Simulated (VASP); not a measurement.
# La in VASP: single point with PBE

Aim: the single point of La with PBE.

All numbers are computed with VASP 6.6.1; they aren't measurements. Logs are shortened: lines on timing, memory, paths and dates and some standing lists are left out, and cuts for length are marked.

### 1 The cell of the first run

The cell holds a sublattice, 4 atoms: a = 4.605 Å, b = 6.646 Å, c = 7.109 Å, α = 90.00°, β = 108.90°, γ = 90.00°.

### 2 Single point, PBE

INCAR reads:

```
ALGO     = Normal         # electronic algorithm
EDIFF    = 1E-6           # SCF threshold, eV
ENCUT    = 400            # plane-wave cutoff, eV
GGA      = PE             # functional
GGA_COMPAT= F            
ISIF     = 2              # what is computed and relaxed
ISMEAR   = 0              # smearing method
LASPH    = T              # aspherical terms in the spheres
LCHARG   = F              # write CHGCAR
LMAXMIX  = 6              # l up to which the mixer works
LREAL    = F              # projectors in reciprocal space
LWAVE    = F              # write WAVECAR
NBANDS   = 30             # bands
NELM     = 200            # most SCF steps
PREC     = Accurate       # precision mode
SIGMA    = 0.1            # smearing width, eV
```

KPOINTS reads:

```
k-points
0
Gamma
  8 6 8
```

POSCAR reads:

```
La
1.0
    4.6049183736      0.0000000000      0.0000000000
    0.0000000000      0.0000000000     -6.6460337900
   -2.3024591868      6.7257934836      0.0000000000
La
4
Direct
    0.7250154400      0.7500000000      0.4500308800
    0.2749845600      0.2500000000      0.5499691200
    0.4485168400      0.7500000000      0.8970336800
    0.5514831600      0.2500000000      0.1029663200
```

Potentials or basis: VASP PAW PBE potentials, release 64 (La).

Run with:

```bash
$ cat potpaw_PBE.64/La/POTCAR > POTCAR
$ mpirun -np 1 vasp_std > vasp.out
```

OUTCAR:

```text
EDIFF = 1E-6
   ENCUT = 400
   GGA = PE
   ISIF = 2
   ISMEAR = 0
   LASPH = T
   LREAL = F
   NELM = 200
   PREC = Accurate

 ion  position               nearest neighbor table
   1  0.725  0.750  0.450-
   2  0.275  0.250  0.550-
   3  0.449  0.750  0.897-   4 3.60   4 3.60
   4  0.551  0.250  0.103-   3 3.60   3 3.60

  LATTYP: Found a base centered orthorhombic cell.
 ALAT       =     4.6049183736
 B/A-ratio  =     2.9211347251
 C/A-ratio  =     1.4432468180

  Lattice vectors:

 A1 = (  -2.3024591868,  -6.7257934836,   0.0000000000)
 A2 = (  -2.3024591868,   6.7257934836,   0.0000000000)
 A3 = (   0.0000000000,   0.0000000000,  -6.6460337900)

Analysis of symmetry for initial positions (statically):
=====================================================================
 Subroutine PRICEL returns:
 Original cell was already a primitive cell.

 Routine SETGRP: Setting up the symmetry group for a
 base centered orthorhombic supercell.

 Subroutine GETGRP returns: Found  8 space group operations
 (whereof  4 operations were pure point group operations)
 out of a pool of  8 trial point group operations.

The static configuration has the point symmetry C_2h.
 The point group associated with its full space group is D_2h.

Analysis of symmetry for dynamics (positions and initial velocities):
=====================================================================
 Subroutine PRICEL returns:
 Original cell was already a primitive cell.

 Routine SETGRP: Setting up the symmetry group for a
 base centered orthorhombic supercell.

 Subroutine GETGRP returns: Found  8 space group operations
 (whereof  4 operations were pure point group operations)
 out of a pool of  8 trial point group operations.

The dynamic configuration has the point symmetry C_2h.
 The point group associated with its full space group is D_2h.

 Subroutine INISYM returns: Found  8 space group operations
 (whereof  4 operations are pure point group operations),
 and found     1 'primitive' translations

----------------------------------------------------------------------------------------

                                     Primitive cell

  volume of cell :     205.8392

  direct lattice vectors                    reciprocal lattice vectors
[... 82 lines left out ...]
   PREC   = accura    normal or accurate (medium, high low for compatibility)
   ISTART =      0    job   : 0-new  1-cont  2-samecut
   ICHARG =      2    charge: 1-file 2-atom 10-const
   ISPIN  =      1    spin polarized calculation?
   LNONCOLLINEAR =      F non collinear calculations
   LSORBIT =      F    spin-orbit coupling
   LASPH  =      T    aspherical Exc in radial PAW
   ENCUT  =  400.0 eV  29.40 Ry    5.42 a.u.   7.51 10.84 11.59*2*pi/ulx,y,z
   NELM   =    200;   NELMIN=  2; NELMDL= -5     # of ELM steps
   EDIFF  = 0.1E-05   stopping-criterion for ELM
   LREAL  =      F    real-space projection
   EDIFFG = 0.1E-04   stopping-criterion for IOM
   NSW    =      0    number of steps for IOM
   IBRION =     -1    ionic relax: 0-MD 1-quasi-New 2-CG
   NFREE  =      0    steps in history (QN), initial steepest desc. (CG)
   ISIF   =      2    stress and relaxation
   ISYM   =      2    0-nonsym 1-usesym 2-fastsym
   POTIM  = 0.5000    time-step for ionic-motion
   TEBEG  =    0.0;   TEEND  =   0.0 temperature during run
   PSTRESS=    0.0 pullay stress
   NELECT =      44.0000    total number of electrons
   NUPDOWN=      -1.0000    fix difference up-down
   EMIN   =  10.00;   EMAX   =-10.00  energy-range for DOS
   EFERMI =   0.00;   METHOD = LEGACY
   ISMEAR =     0;   SIGMA  =   0.10  broadening in eV -4-tet -1-fermi 0-gaus
   EFERMI_NEDOS =   21; number of points for ismear=-14 and -15
   IALGO  =     38    algorithm
   IMIX   =      4    mixing-type and parameters
     AMIX     =   0.40;   BMIX     =  1.00
     AMIX_MAG =   1.60;   BMIX_MAG =  1.00
  volume/ion in A,a.u.               =      51.46       347.27
  Fermi-wavevector in a.u.,A,eV,Ry     =   0.978851  1.849759 13.036400  0.958148
  Thomas-Fermi vector in A             =   2.109658
   LORBIT       =      0    0 simple, 1 ext, 2 COOP (PROOUT), +10 PAW based schemes
   GGA     = PE    functional components
   LHFCALC =     F    Hartree Fock is set to
   AEXX    =    0.0000 exact exchange contribution
   IVDW    =     0    specifies the selected vdW correction
   LEPSILON=     F    determine dielectric tensor
   LRPA    =     F    only Hartree local field effects (RPA)
 non-spin polarized calculation
 Gauss-broadening in eV      SIGMA  =   0.10
  energy-cutoff  :      400.00
  volume of cell :      205.84
 maximum number of plane-waves:      3770
   NGX = 15   NGY = 21   NGZ = 23

 number of electron      43.9999999 magnetization

 Free energy of the ion-electron system (eV)
  ---------------------------------------------------
  ext. energy  EPLUGINS =         0.00000000
  ---------------------------------------------------
  free energy    TOTEN  =       -17.43037057 eV

  energy without entropy =      -17.39059385  energy(sigma->0) =      -17.41048221

 E-fermi :   4.9640     XC(G=0):  -8.2509

 val. band max:        4.9638997601   @ k =   0.1250   0.1667   0.3750
 cond. band min:       4.9640586683   @ k =   0.3750   0.1667   0.1250
 fundamental gap:      0.0001589082
 Fermi energy:         4.9640177870

 k-point     1 :       0.0000    0.0000    0.0000
  band No.  band energies     occupation
      1     -28.4060      2.00000
      2     -28.3283      2.00000
      3     -28.2937      2.00000
      4     -28.2323      2.00000
      5     -12.4799      2.00000
      6     -12.4112      2.00000
[... 781 lines left out ...]
     29       5.9701      0.00000
     30       6.1594      0.00000

 [... further k-points ...]
[... 5 lines left out ...]
  --------------------------------------------------------------------------------------
  -------------------------------------------------------------------------------------
  Total       -7.9245931     -2.7813174     -4.6502744      0.0000000      0.0000000      0.0000000
  in kB      -61.6821559    -21.6487647    -36.1960475      0.0000000      0.0000000      0.0000000
  external PRESSURE =     -39.8423227 kB  Pullay stress =       0.0000000 kB

 VOLUME and BASIS-vectors are now :
 -----------------------------------------------------------------------------
  energy-cutoff  :      400.00
  volume of cell :      205.84
      direct lattice vectors                 reciprocal lattice vectors
     4.604918374  0.000000000  0.000000000     0.217159115  0.074340671  0.000000000
     0.000000000  0.000000000 -6.646033790     0.000000000  0.000000000 -0.150465681
    -2.302459187  6.725793484  0.000000000     0.000000000  0.148681342  0.000000000

 POSITION                                       TOTAL-FORCE (eV/Angst)
 -----------------------------------------------------------------------------------
      2.30246      3.02681     -4.98453         0.000000     -0.172430      0.000000
      0.00000      3.69898     -1.66151         0.000000      0.172430      0.000000
      0.00000      6.03326     -4.98453         0.000000      0.090547      0.000000
      2.30246      0.69253     -1.66151        -0.000000     -0.090547      0.000000
 -----------------------------------------------------------------------------------
    total drift:                               -0.000000     -0.000000      0.000000

  FREE ENERGIE OF THE ION-ELECTRON SYSTEM (eV)
  ---------------------------------------------------
  free  energy   TOTEN  =       -17.4303705750 eV

  energy  without entropy=      -17.3905938453  energy(sigma->0) =      -17.41048221
```

Run time: 7.9 min. Hardware: 1 thread of Intel Xeon 8259CL, shared host; peak memory 0.45 GiB.

Results:

```
Free energy            : -17.4304 eV
Pressure               : -4.0 GPa
Largest force          : 0.172 eV/Å
Band gap on the k mesh : zero (bands 22 and 23 overlap by 0.34 eV)
```

Forces in eV/Å, atoms in the order of the input:
```
La   0.000 -0.172  0.000
La   0.000  0.172  0.000
La   0.000  0.091  0.000
La   0.000 -0.091  0.000
```

Levels at points of the mesh, in eV from the Fermi level:
| k point | band 18 | band 19 | band 20 | band 21 | band 22 | band 23 | band 24 | band 25 | band 26 | band 27 |
| --- | --- | --- | --- | --- | --- | --- | --- | --- | --- | --- |
| (0.00, 0.00, 0.00) | -1.22 | -0.78 | -0.71 | -0.22 | 0.16 | 0.53 | 0.75 | 0.75 | 0.77 | 0.87 |
| (0.50, 0.00, 0.00) | -0.74 | -0.58 | -0.46 | -0.22 | 0.01 | 0.05 | 0.06 | 0.46 | 0.68 | 0.84 |
| (0.00, 0.50, 0.00) | -1.77 | -0.98 | -0.98 | -0.11 | -0.11 | 0.49 | 0.49 | 0.74 | 0.74 | 0.80 |
| (0.50, 0.50, 0.00) | -1.03 | -0.81 | -0.81 | -0.28 | -0.28 | 0.07 | 0.07 | 0.57 | 0.57 | 1.06 |
| (0.00, 0.00, 0.50) | -1.56 | -0.93 | -0.38 | -0.12 | -0.07 | 0.15 | 0.31 | 0.32 | 0.53 | 0.79 |
| (0.00, 0.50, 0.50) | -1.08 | -0.92 | -0.92 | -0.27 | -0.27 | 0.11 | 0.11 | 0.43 | 0.43 | 0.67 |

Caveat: spin-orbit coupling is left out, which moves the levels of the heavy elements.
